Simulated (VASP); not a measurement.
# TaN (F-43m) in VASP: further runs, part 2 of 2

VASP 6.6.1. The steps go on from the part before.

## (4) Single point, r2SCAN, collinear spin

Contents of POSCAR:

```
TaN
1.0
    0.0000000000      2.3665051011      2.3665051011
    4.7330102022      2.3665051011      2.3665051011
    4.7330102022      4.7330102022      0.0000000000
Ta N
2 2
Direct
    0.0000000000      0.0000000000      0.0000000000
    0.0000000000      0.0000000000      0.5000000000
    0.2500000000      0.2500000000      0.0000000000
    0.2500000000      0.2500000000      0.5000000000
```

Contents of INCAR.step1:

```
SYSTEM = TaN
ALGO     = Normal         ! electronic algorithm
EDIFF    = 1E-5           ! SCF threshold, eV
ENCUT    = 660            ! plane-wave cutoff, eV
GGA      = PE             ! functional
GGA_COMPAT= .FALSE.      
ISMEAR   = 0              ! smearing method
ISPIN    = 2              ! spin polarisation
LASPH    = .TRUE.         ! aspherical terms in the spheres
LCHARG   = .FALSE.        ! write CHGCAR
LMAXMIX  = 4              ! l up to which the mixer works
LREAL    = .FALSE.        ! projectors in reciprocal space
LWAVE    = .TRUE.         ! write WAVECAR
MAGMOM   = 2 -2 0 0       ! initial moments
NBANDS   = 28             ! bands
NELM     = 200            ! most SCF steps
PREC     = Accurate       ! precision mode
SIGMA    = 0.05           ! smearing width, eV
```

Contents of INCAR.step2:

```
SYSTEM = TaN
ALGO     = Normal         ! electronic algorithm
EDIFF    = 1E-6           ! SCF threshold, eV
ENCUT    = 660            ! plane-wave cutoff, eV
GGA_COMPAT= .FALSE.      
ISIF     = 2              ! what is computed and relaxed
ISMEAR   = 0              ! smearing method
ISPIN    = 2              ! spin polarisation
ISTART   = 1            
LASPH    = .TRUE.         ! aspherical terms in the spheres
LCHARG   = .TRUE.         ! write CHGCAR
LELF     = .TRUE.         ! ELF
LMAXMIX  = 4              ! l up to which the mixer works
LMIXTAU  = .TRUE.       
LORBIT   = 11             ! projections on sites
LREAL    = .FALSE.        ! projectors in reciprocal space
LVHAR    = .TRUE.       
LWAVE    = .FALSE.        ! write WAVECAR
MAGMOM   = 2 -2 0 0       ! initial moments
METAGGA  = R2SCAN         ! meta-GGA
NBANDS   = 28             ! bands
NELM     = 200            ! most SCF steps
PREC     = Accurate       ! precision mode
SIGMA    = 0.05           ! smearing width, eV
```

Contents of KPOINTS:

```
k-points
0
G
  12 12 6
  0 0 0
```

Potentials or basis: VASP PAW PBE potentials, release 64 (Ta_pv, N).

Launch:

```bash
$ cat potpaw_PBE.64/Ta_pv/POTCAR potpaw_PBE.64/N/POTCAR > POTCAR
$ cp INCAR.step1 INCAR
$ mpirun -np 1 vasp_std > vasp.out
$ cp INCAR.step2 INCAR
$ mpirun -np 1 vasp_std > vasp.out
```

OUTCAR:

```text
SYSTEM = TaN
   EDIFF = 1E-6
   ENCUT = 660
   ISIF = 2
   ISMEAR = 0
   ISPIN = 2
   ISTART = 1
   LASPH = .TRUE.
   LORBIT = 11
   LREAL = .FALSE.
   METAGGA = R2SCAN
   NELM = 200
   PREC = Accurate

 ion  position               nearest neighbor table
   1  0.000  0.000  0.000-   3 2.05   4 2.05   4 2.05   3 2.05   2 3.35   2 3.35   2 3.35   2 3.35
                             2 3.35   2 3.35   2 3.35   2 3.35
   2  0.000  0.000  0.500-   4 2.05   3 2.05   3 2.05   4 2.05   1 3.35   1 3.35   1 3.35   1 3.35
                             1 3.35   1 3.35   1 3.35   1 3.35
   3  0.250  0.250  0.000-   1 2.05   2 2.05   1 2.05   2 2.05
   4  0.250  0.250  0.500-   2 2.05   1 2.05   1 2.05   2 2.05

[... 1749 lines left out ...]
     4.733010202  2.366505101  2.366505101     0.211282029 -0.211282029  0.211282029
     4.733010202  4.733010202  0.000000000     0.000000000  0.211282029 -0.211282029

 POSITION                                       TOTAL-FORCE (eV/Angst)
 -----------------------------------------------------------------------------------
      0.00000      0.00000      0.00000         0.000000     -0.000000      0.000000
      2.36651      2.36651      0.00000        -0.000000     -0.000000     -0.000000
      1.18325      1.18325      1.18325         0.000000      0.000000      0.000000
      3.54976      3.54976      1.18325         0.000000      0.000000      0.000000
 -----------------------------------------------------------------------------------
    total drift:                               -0.000025      0.000026      0.000027

  FREE ENERGIE OF THE ION-ELECTRON SYSTEM (eV)
  ---------------------------------------------------
  free  energy   TOTEN  =      -118.7442204430 eV

  energy  without entropy=     -118.7400614237  energy(sigma->0) =     -118.74214093

 total charge

# of ion       s       p       d       tot
------------------------------------------
    1        0.317   6.241   2.385   8.943
    2        0.317   6.241   2.385   8.943
    3        1.262   2.557   0.000   3.819
    4        1.262   2.557   0.000   3.819
--------------------------------------------------
tot          3.157  17.596   4.770  25.524

 magnetization (x)

# of ion       s       p       d       tot
------------------------------------------
    1       -0.000  -0.000  -0.000  -0.000
    2        0.000   0.000   0.000   0.000
    3        0.000   0.000   0.000   0.000
    4        0.000   0.000   0.000   0.000
--------------------------------------------------
tot          0.000   0.000   0.000   0.000
```

OUTCAR.step1:

```text
SYSTEM = TaN
   EDIFF = 1E-5
   ENCUT = 660
   GGA = PE
   ISMEAR = 0
   ISPIN = 2
[... 1767 lines left out ...]
      0.00000      0.00000      0.00000        -0.000000     -0.000000     -0.000000
      2.36651      2.36651      0.00000         0.000000     -0.000000     -0.000000
      1.18325      1.18325      1.18325        -0.000000      0.000000      0.000000
      3.54976      3.54976      1.18325        -0.000000     -0.000000      0.000000
 -----------------------------------------------------------------------------------
    total drift:                               -0.000000      0.000001      0.000001

  FREE ENERGIE OF THE ION-ELECTRON SYSTEM (eV)
  ---------------------------------------------------
  free  energy   TOTEN  =       -43.0041681834 eV

  energy  without entropy=      -42.9983519453  energy(sigma->0) =      -43.00126006
```

It took 44 min on 1 thread of Oxide Virtual Turin-like, shared host; peak memory 0.54 GiB.

Results:

```
Free energy                                           : -118.7442 eV
Pressure                                              : 1.2 GPa
Band gap on the k mesh                                : zero (filled and empty bands overlap)
Net moment                                            : 0.00 μB per cell
Valence electrons inside the program's atomic spheres : Ta 8.94; N 3.82
```

Levels at points of the mesh, in eV from the Fermi level:
Spin up:
```csv
k point,band 13,band 14,band 15,band 16,band 17,band 18,band 19,band 20
"(0.00, 0.00, 0.00)",-5.29,-5.29,-2.72,-1.23,0.50,0.50,1.12,2.32
"(0.50, 0.00, 0.00)",-6.85,-6.85,0.26,0.26,1.18,1.18,1.18,1.18
"(0.50, 0.50, 0.00)",-5.29,-5.29,-2.72,-2.72,1.12,1.12,2.32,2.32
"(0.00, 0.00, 0.50)",-6.60,-6.60,-0.35,-0.35,-0.31,-0.31,1.35,1.35
"(0.50, 0.00, 0.50)",-5.26,-5.26,-2.94,-2.94,-0.11,-0.11,2.07,2.07
"(0.00, 0.50, 0.50)",-6.63,-6.63,-1.82,-1.82,1.32,1.32,2.19,2.19
```
Spin down:
```tsv
k point	band 14	band 15	band 16	band 17	band 18	band 19
(0.00, 0.00, 0.00)	-5.29	-2.72	-1.23	0.50	0.50	1.12
(0.50, 0.00, 0.00)	-6.85	0.26	0.26	1.18	1.18	1.18
(0.50, 0.50, 0.00)	-5.29	-2.72	-2.72	1.12	1.12	2.32
(0.00, 0.00, 0.50)	-6.60	-0.35	-0.35	-0.31	-0.31	1.35
(0.50, 0.00, 0.50)	-5.26	-2.94	-2.94	-0.11	-0.11	2.07
(0.00, 0.50, 0.50)	-6.63	-1.82	-1.82	1.32	1.32	2.19
```

Caveat: the PAW data sets were made with another functional, which shifts forces and pressure a little; spin-orbit coupling is left out, which moves the levels of the heavy elements.

## (5) Single point, r2SCAN, collinear spin

Contents of POSCAR:

```
TaN
1.0
    0.0000000000      2.3665051011      2.3665051011
    2.3665051011      0.0000000000      2.3665051011
    4.7330102022      4.7330102022      0.0000000000
Ta N
2 2
Direct
    0.0000000000      0.0000000000      0.0000000000
    0.0000000000      0.0000000000      0.5000000000
    0.2500000000      0.2500000000      0.1250000000
    0.2500000000      0.2500000000      0.6250000000
```

Contents of INCAR.step1:

```
PREC = Accurate
ENCUT = 660
ISMEAR = 0
SIGMA = 0.05
LREAL = False
LASPH = True
NELM = 200
ISPIN = 2
MAGMOM = 2 -2 0 0
LMAXMIX = 4
NBANDS = 28
GGA = PE
ALGO = Normal
EDIFF = 1E-5
LWAVE = True
LCHARG = False
GGA_COMPAT = False
```

Contents of INCAR.step2:

```
PREC = Accurate
ENCUT = 660
EDIFF = 1E-6
ISMEAR = 0
SIGMA = 0.05
LREAL = False
LASPH = True
NELM = 200
ALGO = Normal
ISIF = 2
LWAVE = False
LCHARG = False
ISPIN = 2
MAGMOM = 2 -2 0 0
LORBIT = 11
LMAXMIX = 4
METAGGA = R2SCAN
LMIXTAU = True
NBANDS = 28
ISTART = 1
GGA_COMPAT = False
```

Contents of KPOINTS:

```
regular mesh
0
Gamma
  12 12 6
```

Launch:

```bash
$ cat potpaw_PBE.64/Ta_pv/POTCAR potpaw_PBE.64/N/POTCAR > POTCAR
$ cp INCAR.step1 INCAR
$ mpirun -np 1 vasp_std > vasp.out
$ cp INCAR.step2 INCAR
$ mpirun -np 1 vasp_std > vasp.out
```

It took 37 min on 1 thread of Oxide Virtual Turin-like, shared host; peak memory 0.43 GiB.

Results (log left out):

* Free energy: -118.7442 eV
* Pressure: 1.2 GPa
* Band gap on the k mesh: zero (filled and empty bands overlap)
* Net moment: 0.00 μB per cell
* Valence electrons inside the program's atomic spheres: Ta 8.94; N 3.82

Levels at points of the mesh, in eV from the Fermi level:
Spin up:
| k point | band 13 | band 14 | band 15 | band 16 | band 17 | band 18 | band 19 | band 20 |
| --- | --- | --- | --- | --- | --- | --- | --- | --- |
| (0.00, 0.00, 0.00) | -6.85 | -6.85 | -1.23 | 0.26 | 0.50 | 0.50 | 1.18 | 1.18 |
| (0.50, 0.00, 0.00) | -5.29 | -5.29 | -2.72 | 0.26 | 1.12 | 1.18 | 1.18 | 2.32 |
| (0.00, 0.00, 0.50) | -7.15 | -7.15 | 0.17 | 0.17 | 0.17 | 0.17 | 0.98 | 0.98 |
| (0.50, 0.00, 0.50) | -6.12 | -6.12 | -1.91 | -1.91 | 0.82 | 0.82 | 1.42 | 1.42 |
Spin down:
```tsv
k point	band 13	band 14	band 15	band 16	band 17	band 18	band 19	band 20
(0.00, 0.00, 0.00)	-6.85	-6.85	-1.23	0.26	0.50	0.50	1.18	1.18
(0.50, 0.00, 0.00)	-5.29	-5.29	-2.72	0.26	1.12	1.18	1.18	2.32
(0.00, 0.00, 0.50)	-7.15	-7.15	0.17	0.17	0.17	0.17	0.98	0.98
(0.50, 0.00, 0.50)	-6.12	-6.12	-1.91	-1.91	0.82	0.82	1.42	1.42
```

Caveat: the PAW data sets were made with another functional, which shifts forces and pressure a little; spin-orbit coupling is left out, which moves the levels of the heavy elements.

## (6) Overview

```csv
potentials or basis,cell,k mesh,cutoff (eV),gap on the mesh (eV),pressure (GPa),moment (μB)
"VASP PAW PBE potentials, release 64 (Ta_sv_GW, N)","a = 3.324 Å, angles 60.0°, 2 atoms, atomic positions A",12 × 12 × 12,770,none,5.8,0.00
"VASP PAW PBE potentials, release 64 (Ta_sv_GW, N)","a = 3.347 Å, angles 60.0°, 2 atoms, atomic positions A",12 × 12 × 12,770,none,0.2,0.00
"VASP PAW PBE potentials, release 64 (Ta_pv, N)","a = 3.347, b = 5.797, c = 6.693 Å, angles 30.0, 60.0, 54.7°, 4 atoms, atomic positions B",12 × 12 × 6,660,none,1.2,0.00
"VASP PAW PBE potentials, release 64 (Ta_pv, N)","a = 3.347, b = 3.347, c = 6.693 Å, angles 60.0°, 4 atoms, atomic positions B",12 × 12 × 6,660,none,1.2,0.00
```

Alike in all rows: task single point; level r2SCAN; spin collinear; smearing gaussian 0.05 eV.

Caveats: the PAW data sets were made with another functional, which shifts forces and pressure a little; spin-orbit coupling is left out, which moves the levels of the heavy elements; the cell stands under pressure (at least some runs).

Absolute energies hang on the potentials; compare differences alone.
